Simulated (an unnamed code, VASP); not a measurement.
# Sn9O16 in VASP and in the unnamed code

```
CELL_PARAMETERS angstrom
-4.82719 -4.82719 0.00000
4.82719 -4.82719 0.00000
0.00000 4.82719 6.47630
ATOMIC_POSITIONS crystal
Sn 0.23996 0.63598 0.24426
Sn 0.36811 0.87872 0.74912
Sn 0.62178 0.11298 0.24405
Sn 0.86336 0.37427 0.73899
Sn 0.00042 0.05244 0.99114
Sn 0.25344 0.30513 0.49698
Sn 0.47768 0.44012 0.96937
Sn 0.75202 0.71588 0.51862
Sn 0.90201 0.81673 0.24368
O 0.11312 0.35808 0.24412
O 0.35970 0.58381 0.77073
O 0.52188 0.76502 0.24444
O 0.83340 0.05776 0.71763
O 0.14896 0.99835 0.24394
O 0.36218 0.15397 0.69891
O 0.62133 0.41646 0.24420
O 0.90724 0.69944 0.78890
O 0.17473 0.40349 0.95214
O 0.46658 0.69494 0.53622
O 0.68919 0.02350 0.98519
O 0.94802 0.28176 0.50270
O 0.76896 0.48902 0.97065
O 0.04216 0.76227 0.51728
O 0.30724 0.02545 0.99574
O 0.55559 0.27350 0.49241
```

Alike in both runs: functional PBE; k mesh 3 × 3 × 3; occupations gaussian, width 0.01 eV; no spin polarisation.

The unnamed code relaxed the structure, and its values are those at the end. VASP's run is a single point on that final structure, the one shown.

|  | VASP | unnamed code |
| --- | --- | --- |
| version | VASP 6.6.1 | unnamed code |
| potentials or method | VASP PAW PBE potentials, release 64 (Sn_d, O) | scalar-relativistic, plane waves, PAW |
| plane-wave cutoff (eV) | 520 | 420 |
| valence electrons in the cell | 222 | 222 |

```tsv
	VASP	unnamed code	unnamed code less VASP
gap on the k mesh at the Fermi level (eV)	0.54	0.56	+0.014
least direct gap on the mesh (eV)	0.84	0.85	+0.013
rms of the force components (eV/Å)	0.025	0.009	-0.0158
```

Time and hardware:

- unnamed code: 190 s of wall time on 4 threads of an AMD EPYC 9R45 (Zen 5), started by `dft run input.yaml --threads 4 --pin off --max-ram 10240MiB --backend cpu --events-out ev --progress --plain --runs-dir out`.

Each run was timed once on a shared host, so it is rough. The unnamed code's time covers its whole relaxation, of 20 steps. The unnamed code was a development build.
